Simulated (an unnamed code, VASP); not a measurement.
CoCl2 in VASP and in the unnamed code

```
Co Cl
1.0
     3.57000    0.00000    0.00000
    -0.16648    5.87667    0.00000
     0.00000    0.00000   21.09952
Co Cl
3 6
Direct
  0.43612 0.99985 0.11229
  0.98756 0.03021 0.26379
  0.41527 0.01257 0.40723
  0.40349 0.20446 0.02024
  0.92243 0.24704 0.16129
  0.39580 0.23867 0.31054
  0.89548 0.78112 0.06976
  0.46933 0.78373 0.21336
  0.96513 0.73321 0.36463
```

Alike in both runs: task single point; functional r2SCAN; k mesh 5 × 3 × 1; collinear spin; Hubbard terms Co d U = 3.3 eV, J = 0.66 eV.

```csv
,VASP,unnamed code
version,VASP 6.6.1,unnamed code
potentials or method,"VASP PAW PBE potentials, release 64 (Co, Cl), cutoff 520 eV",PAW plane waves
occupations,"fermi-dirac, width 0.1 eV",fermi-dirac
valence electrons in the cell,69,93
```

|  | VASP | unnamed code | unnamed code less VASP |
| --- | --- | --- | --- |
| rms of the force components (eV/Å) | 0.929 | 0.940 | +0.0111 |
| net moment per atom (μB) | 0.31 | 0.03 | -0.283 |
| size of the moment on the site where the two differ most (μB) | 2.09 | 0.17 | -1.921 |

The net moments are unlike, so the other rows may belong to different states. VASP's potentials were made for PBE, not for r2SCAN. Site moments also hang on the region over which each program counts them. The programs project onto different local orbitals, so the same U acts differently, and such runs can settle in different states. Atom by atom the forces differ by 0.031 eV/Å (rms over components). VASP's potentials hold 69 valence electrons a cell and the unnamed code's 93, so a difference there can come from the potentials and not from the codes. The unnamed code's warnings: filled band counts differ across k points, spin hold released, xc potential rough in thin density.
